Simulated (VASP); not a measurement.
# Tl (a cell with a defect) in VASP: a series of runs

Tl (a cell with a defect) is run at these levels: LDA; tasks: single point.

Everything below comes from runs of VASP 6.6.1. Logs are shortened: lines on timing, memory, paths and dates and some standing lists are left out, and cuts for length are marked.

## (1) The cell of the first run

The cell holds a defect, 13 atoms: a = 6.920 Å, b = 10.380 Å, c = 5.533 Å, α = 90.00°, β = 90.00°, γ = 120.00°.

## (2) Single point, LDA

Input file INCAR:

```
SYSTEM = Tl
PREC = Accurate
ENCUT = 520
EDIFF = 1E-7
ISMEAR = -1
SIGMA = 0.15
LREAL = .False.
LASPH = .True.
NELM = 80
ALGO = Normal
ISIF = 2
LWAVE = .False.
LCHARG = .False.
NBANDS = 96
```

Input file KPOINTS:

```
Automatic mesh
0
Gamma
  3 2 3
  0 0 0
```

Input file POSCAR:

```
Tl
1.0
    6.9200000000      0.0000000000      0.0000000000
   -5.1900000000      8.9893440000      0.0000000000
    0.0000000000      0.0000000000      5.5325400000
Tl
13
Direct
   -0.0340748104      0.0249210621      0.0002953435
    0.1194111750      0.2064663450      0.5227416340
   -0.0262898154      0.3294912287      0.0493603300
    0.1598786918      0.5601083906      0.6012919925
   -0.0086467036      0.6398747228      0.1526385711
    0.2870075882      0.9864409461      0.3357595246
    0.4891771986     -0.0251043903     -0.1218968141
    0.6959795497      0.2604324631      0.5385054604
    0.4798440326      0.3160691147      0.0153641908
    0.5644518096      0.5116945130      0.4979891695
    0.4959884927      0.6503166416      0.0170169579
    0.6454135383      0.8737461821      0.4427552264
    0.9732898470      0.7831357883      0.7010745517
```

Potentials or basis: VASP PAW LDA potentials, release 64 (Tl_d).

Command:

```bash
cat potpaw_LDA.64/Tl_d/POTCAR > POTCAR
mpirun -np 1 vasp_std > vasp.out
```

OUTCAR:

```text
SYSTEM = Tl
   PREC = Accurate
   ENCUT = 520
   EDIFF = 1E-7
   ISMEAR = -1
   LREAL = .False.
   LASPH = .True.
   NELM = 80
   ISIF = 2

 ion  position               nearest neighbor table
   1  0.966  0.025  0.000-  13 3.03   6 3.07   2 3.11  12 3.15   7 3.15   3 3.15   2 3.32   9 3.32
                            11 3.61  12 3.66   7 3.96
   2  0.119  0.206  0.523-   1 3.11  10 3.13   6 3.21   8 3.25   3 3.29   1 3.32  12 3.40   9 3.48
                             3 3.52   9 3.54   4 3.57   8 3.74  13 4.11
   3  0.974  0.329  0.049-   1 3.15   8 3.19   5 3.21   4 3.23   2 3.29   8 3.29   9 3.36  11 3.49
                             2 3.52   9 3.58   7 3.65   4 3.69
   4  0.160  0.560  0.601-   5 3.03  11 3.07  10 3.13   8 3.18  13 3.21   3 3.23  12 3.42   5 3.51
                             2 3.57   3 3.69  11 3.82  10 3.94   7 4.03
   5  0.991  0.640  0.153-  13 2.94   4 3.03  10 3.20   3 3.21   6 3.29  13 3.41   4 3.51  11 3.52
                             9 3.54  11 3.56   7 3.78   8 4.02
   6  0.287  0.986  0.336-   7 2.92  13 2.94   8 3.05   1 3.07   2 3.21  12 3.28   5 3.29   7 3.34
                             9 3.47  12 4.03  13 4.11
   7  0.489  0.975  0.878-   6 2.92  12 3.03   1 3.15   8 3.18  13 3.25   6 3.34  11 3.48  12 3.63
                             3 3.65   9 3.65   5 3.78   1 3.96   4 4.03
   8  0.696  0.260  0.539-   6 3.05  10 3.17   4 3.18   7 3.18   3 3.19   9 3.22   2 3.25   3 3.29
                             9 3.44   2 3.74  12 3.89   5 4.02
   9  0.480  0.316  0.015-   8 3.22  10 3.23   1 3.32   3 3.36  10 3.39  11 3.42   8 3.44   6 3.47
                             2 3.48   5 3.54   2 3.54   3 3.58   7 3.65
  10  0.564  0.512  0.498-  13 3.04   2 3.13   4 3.13   8 3.17  11 3.17   5 3.20   9 3.23  11 3.35
                             9 3.39  12 3.52   4 3.94
  11  0.496  0.650  0.017-   4 3.07  12 3.10  10 3.17  10 3.35  13 3.36   9 3.42   7 3.48   3 3.49
                             5 3.52   5 3.56   1 3.61  12 3.76   4 3.82
  12  0.645  0.874  0.443-   7 3.03  11 3.10   1 3.15  13 3.20   6 3.28   2 3.40   4 3.42  10 3.52
                             7 3.63   1 3.66  11 3.76   8 3.89   6 4.03
  13  0.973  0.783  0.701-   5 2.94   6 2.94   1 3.03  10 3.04  12 3.20   4 3.21   7 3.25  11 3.36
                             5 3.41   2 4.11   6 4.11

  LATTYP: Found a simple monoclinic cell.
 ALAT       =     6.9200000000
 B/A-ratio  =     0.7995000000
 C/A-ratio  =     1.3228756993
 COS(beta)  =    -0.1889822302

  Lattice vectors:

 A1 = (   6.9200000000,   0.0000000000,   0.0000000000)
 A2 = (   0.0000000000,   0.0000000000,   5.5325400000)
 A3 = (  -1.7300000000,  -8.9893440000,   0.0000000000)

Analysis of symmetry for initial positions (statically):
=====================================================================
 Subroutine PRICEL returns:
 Original cell was already a primitive cell.

 Routine SETGRP: Setting up the symmetry group for a
 simple monoclinic supercell.

 Subroutine GETGRP returns: Found  1 space group operations
 (whereof  1 operations were pure point group operations)
 out of a pool of  4 trial point group operations.

[... 163 lines left out ...]
  Thomas-Fermi vector in A             =   2.423331
   LORBIT       =      0    0 simple, 1 ext, 2 COOP (PROOUT), +10 PAW based schemes
   GGA     = CA    functional components
   LHFCALC =     F    Hartree Fock is set to
   AEXX    =    0.0000 exact exchange contribution
   IVDW    =     0    specifies the selected vdW correction
   LEPSILON=     F    determine dielectric tensor
   LRPA    =     F    only Hartree local field effects (RPA)
 non-spin polarized calculation
  energy-cutoff  :      520.00
  volume of cell :      344.16
 maximum number of plane-waves:      9300
 NGX is ok and might be reduce to    54

 number of electron     169.0000002 magnetization

 Free energy of the ion-electron system (eV)
  ---------------------------------------------------
  ext. energy  EPLUGINS =         0.00000000
  ---------------------------------------------------
  free energy    TOTEN  =       -37.50589495 eV

  energy without entropy =      -37.16697564  energy(sigma->0) =      -37.33643530

 E-fermi :   7.2179     XC(G=0): -10.8602

 val. band max:        7.1318780464   @ k =   0.0000   0.5000   0.0000
 cond. band min:       7.2303824442   @ k =   0.3333   0.0000   0.0000
 fundamental gap:      0.0985043977
 Fermi energy:         7.2179171904

 k-point     1 :       0.0000    0.0000    0.0000
  band No.  band energies     occupation
      1      -5.1121      2.00000
      2      -5.0392      2.00000
      3      -5.0039      2.00000
      4      -4.9757      2.00000
      5      -4.9523      2.00000
      6      -4.9056      2.00000
[... 979 lines left out ...]
     95      10.3741      0.00000
     96      10.5365      0.00000

------------------------ aborting loop because EDIFF is reached ----------------------------------------

  FORCE on cell =-STRESS in cart. coord.  units (eV):
  Direction    XX          YY          ZZ          XY          YZ          ZX
  --------------------------------------------------------------------------------------
  -------------------------------------------------------------------------------------
  Total        6.3107387      5.6210455      8.3065631     -0.3396048     -0.2095115      0.0080971
  in kB       29.3786695     26.1679093     38.6699219     -1.5809777     -0.9753486      0.0376948
  external PRESSURE =      31.4055002 kB  Pullay stress =       0.0000000 kB

 VOLUME and BASIS-vectors are now :
 -----------------------------------------------------------------------------
  energy-cutoff  :      520.00
  volume of cell :      344.16
      direct lattice vectors                 reciprocal lattice vectors
     6.920000000  0.000000000  0.000000000     0.144508671  0.083432117  0.000000000
    -5.190000000  8.989344000  0.000000000     0.000000000  0.111242823  0.000000000
     0.000000000  0.000000000  5.532540000     0.000000000  0.000000000  0.180748806

 POSITION                                       TOTAL-FORCE (eV/Angst)
 -----------------------------------------------------------------------------------
      6.55486      0.22402      0.00163        -0.018059      0.002784     -0.004213
     -0.24523      1.85600      2.89209        -0.004393     -0.006041      0.004273
      5.02802      2.96191      0.27309         0.006209      0.007282      0.003465
     -1.80060      5.03501      3.32667        -0.003861     -0.001726      0.003035
      3.53921      5.75205      0.84448        -0.005485     -0.010810      0.002804
     -3.13354      8.86746      1.85760         0.009806      0.006537      0.021295
     -1.67460      8.76367      4.85814         0.020760     -0.000234     -0.009116
      3.46453      2.34112      2.97930        -0.002463     -0.002066     -0.002688
      1.68012      2.84125      0.08500         0.004291      0.004644     -0.002012
      1.25031      4.59980      2.75514         0.009777      0.001876      0.002210
      0.05710      5.84592      0.09415        -0.001398      0.000042     -0.005257
     -0.06848      7.85440      2.44956        -0.002338      0.004791      0.004069
      2.67069      7.03988      3.87872        -0.012846     -0.007079     -0.017866
 -----------------------------------------------------------------------------------
    total drift:                               -0.000059      0.000310     -0.000306

  FREE ENERGIE OF THE ION-ELECTRON SYSTEM (eV)
  ---------------------------------------------------
  free  energy   TOTEN  =       -37.5058949477 eV

  energy  without entropy=      -37.1669756441  energy(sigma->0) =      -37.33643530
```

It took 15 min on 1 thread of AMD EPYC 7R13, shared host; peak memory 0.41 GiB.

Results:

| Quantity | Value |
| --- | --- |
| Free energy | -37.5059 eV |
| Pressure | 3.1 GPa |
| Largest force | 0.024 eV/Å |
| Band gap on the k mesh | zero (an odd number of electrons rules out a gap without spin polarisation) |

Forces on the atoms (eV/Å):
```
Tl  -0.018  0.003 -0.004
Tl  -0.004 -0.006  0.004
Tl   0.006  0.007  0.003
Tl  -0.004 -0.002  0.003
Tl  -0.005 -0.011  0.003
Tl   0.010  0.007  0.021
Tl   0.021  0.000 -0.009
Tl  -0.002 -0.002 -0.003
Tl   0.004  0.005 -0.002
Tl   0.010  0.002  0.002
Tl  -0.001  0.000 -0.005
Tl  -0.002  0.005  0.004
Tl  -0.013 -0.007 -0.018
```

Stress tensor (GPa, compression positive):
```
 2.94 -0.16  0.00
-0.16  2.62 -0.10
 0.00 -0.10  3.87
```

Levels at points of the mesh, in eV from the Fermi level:
```
           k point  band 82  band 83  band 84  band 85  band 86  band 87  band 88  band 89
(0.00, 0.00, 0.00)    -1.11    -0.94    -0.73    -0.61    -0.09     0.30     0.52     0.69
(0.00, 0.50, 0.00)    -0.78    -0.61    -0.39    -0.09     0.29     0.40     0.69     0.71
```

Caveat: the k points lie up to 0.38 Å⁻¹ apart, too coarse for converged energies and pressures of a metal; spin-orbit coupling is left out, which moves the levels of the heavy elements.

## (3) Single point, LDA

Input file INCAR:

```
PREC = Accurate ; ENCUT = 520
EDIFF = 1E-6 ; ISMEAR = -1
SIGMA = 0.15 ; LREAL = False
LASPH = True ; NELM = 100
ALGO = Normal ; ISIF = 2
LWAVE = False ; LCHARG = False
NBANDS = 96
```

Input file KPOINTS:

```
regular mesh
0
Gamma
  3 2 3
```

Input file POSCAR:

```
Tl
1.0
    6.9200000000      0.0000000000      0.0000000000
   -5.1900000000      8.9893440000      0.0000000000
    0.0000000000      0.0000000000      5.5325400000
Tl
13
Direct
    0.0046282568      0.0254002962      0.0087252871
    0.1219979970      0.2067069633      0.4904707422
    0.0028889666      0.3320600480     -0.0114952626
    0.1745851356      0.5674539766      0.4126918197
    0.0018053839      0.6383480263     -0.1420548247
    0.2509940322      0.9590872259      0.6026035058
    0.4940851236     -0.0058949797      0.0824241668
    0.6989502528      0.2512968688      0.5265288638
    0.5122339040      0.3271134134      0.0547520669
    0.5446451256      0.4931590114      0.5789290272
    0.4860742437      0.6779739434     -0.0258100258
    0.6584714454      0.9006956459      0.5455917174
    0.8890700434      0.7399359731      0.2956072618
```

Potentials or basis: VASP PAW LDA potentials, release 64 (Tl_d).

Command:

```bash
cat potpaw_LDA.64/Tl_d/POTCAR > POTCAR
mpirun -np 1 vasp_std > vasp.out
```

Run time: 6.6 min. Hardware: 1 thread of Intel Xeon 8481C, shared host; peak memory 0.45 GiB.

Results (log left out):

- Free energy: -37.4221 eV
- Pressure: 3.2 GPa
- Largest force: 0.099 eV/Å
- Band gap on the k mesh: zero (an odd number of electrons rules out a gap without spin polarisation)

Forces on the atoms (eV/Å):
```
Tl  -0.033 -0.061  0.002
Tl  -0.014 -0.011  0.001
Tl   0.013 -0.024  0.000
Tl  -0.016 -0.006 -0.024
Tl   0.023 -0.016 -0.015
Tl   0.016  0.038  0.010
Tl  -0.013  0.051 -0.004
Tl  -0.012  0.043 -0.002
Tl  -0.039 -0.011 -0.008
Tl  -0.050  0.021  0.007
Tl   0.034  0.047  0.053
Tl  -0.002 -0.053 -0.045
Tl   0.094 -0.019  0.026
```

Stress tensor (GPa, compression positive):
```
 3.13  0.00 -0.07
 0.00  2.92  0.22
-0.07  0.22  3.68
```

Levels at points of the mesh, in eV from the Fermi level:
```tsv
k point	band 82	band 83	band 84	band 85	band 86	band 87
(0.00, 0.00, 0.00)	-1.15	-1.05	-0.85	-0.52	0.11	0.29
(0.00, 0.50, 0.00)	-0.85	-0.58	-0.25	0.06	0.17	0.35
```

Caveat: the k points lie up to 0.38 Å⁻¹ apart, too coarse for converged energies and pressures of a metal; spin-orbit coupling is left out, which moves the levels of the heavy elements.

## (4) Single point, LDA

Input file INCAR:

```
SYSTEM = Tl
ALGO     = Normal         ! electronic algorithm
EDIFF    = 1E-6           ! SCF threshold, eV
ENCUT    = 520            ! plane-wave cutoff, eV
GGA      = CA             ! functional
ISIF     = 2              ! what is computed and relaxed
ISMEAR   = -1             ! smearing method
LASPH    = .TRUE.         ! aspherical terms in the spheres
LCHARG   = .TRUE.         ! write CHGCAR
LELF     = .TRUE.         ! ELF
LREAL    = .FALSE.        ! projectors in reciprocal space
LVHAR    = .TRUE.       
LWAVE    = .FALSE.        ! write WAVECAR
NBANDS   = 96             ! bands
NELM     = 100            ! most SCF steps
PREC     = Accurate       ! precision mode
SIGMA    = 0.15           ! smearing width, eV
```

Input file KPOINTS:

```
k-points
0
G
  3 2 3
  0 0 0
```

Input file POSCAR:

```
Tl
1.0
    6.9200000000      0.0000000000      0.0000000000
   -5.1900000000      8.9893440000      0.0000000000
    0.0000000000      0.0000000000      5.5325400000
Tl
13
Direct
    0.0547918265      0.0454669440     -0.0087110080
    0.1498385472      0.2254047681      0.4930646683
   -0.0158004156      0.3221876925     -0.0019764882
    0.1741188118      0.5770595719      0.4133032929
    0.0175519343      0.6553488219     -0.0973728161
    0.2221815792      0.9341419129      0.5620221453
    0.4933433246     -0.0135320219      0.0792485911
    0.6922511083      0.2310336550      0.5230414963
    0.5205156339      0.3332616930      0.0445440973
    0.6174291952      0.4959213932      0.5536307013
    0.4366506420      0.6274289870     -0.0849710983
    0.6669324826      0.9166893602      0.6007687247
    0.8103750835      0.7618592636      0.2588885033
```

Command:

```bash
cat potpaw_LDA.64/Tl_d/POTCAR > POTCAR
mpirun -np 1 vasp_std > vasp.out
```

Run time: 6.8 min. Hardware: 1 thread of Intel Xeon 8481C, shared host; peak memory 0.45 GiB.

It converged, with:

```yaml
Free_energy: -37.2131 eV
Pressure: 3.5 GPa
Largest_force: 0.033 eV/Å
Band_gap_on_the_k_mesh: zero (an odd number of electrons rules out a gap without spin polarisation)
```

Forces in eV/Å, atoms in the order of the input:
```
Tl   0.009  0.002 -0.005
Tl   0.009  0.002  0.001
Tl   0.001 -0.010  0.012
Tl   0.011  0.002  0.002
Tl  -0.007 -0.008  0.013
Tl   0.001 -0.009 -0.001
Tl   0.007 -0.004  0.008
Tl   0.001  0.010  0.005
Tl   0.005 -0.002 -0.012
Tl   0.001  0.014 -0.022
Tl  -0.006 -0.019 -0.001
Tl  -0.009  0.000  0.008
Tl  -0.024  0.021 -0.008
```

Stress tensor (GPa, compression positive):
```
 3.51  0.08 -0.27
 0.08  3.54  0.18
-0.27  0.18  3.55
```

Levels at points of the mesh, in eV from the Fermi level:
```csv
k point,band 81,band 82,band 83,band 84,band 85,band 86,band 87,band 88
"(0.00, 0.00, 0.00)",-1.35,-1.22,-0.92,-0.74,-0.37,-0.10,0.42,0.48
"(0.00, 0.50, 0.00)",-1.17,-0.97,-0.46,-0.30,0.20,0.34,0.37,0.46
```

Caveat: the k points lie up to 0.38 Å⁻¹ apart, too coarse for converged energies and pressures of a metal; spin-orbit coupling is left out, which moves the levels of the heavy elements.

## (5) The runs side by side

| cell | gap on the mesh (eV) | pressure (GPa) | largest force (eV/Å) |
| --- | --- | --- | --- |
| as given, atomic positions A | none | 3.1 | 0.02 |
| as given, atomic positions B | none | 3.2 | 0.10 |
| as given, atomic positions C | none | 3.5 | 0.03 |

Alike in all rows: task single point; level LDA; potentials or basis VASP PAW LDA potentials, release 64 (Tl_d); no spin polarisation; k mesh 3 × 2 × 3; cutoff (eV) 520; smearing fermi-dirac 0.15 eV.

Caveats: all runs use coarse meshes; spin-orbit coupling is left out, which moves the levels of the heavy elements.

Absolute energies hang on the potentials; compare differences alone.

The gap in the log of VASP goes by the Fermi energy; the results here count the filled bands.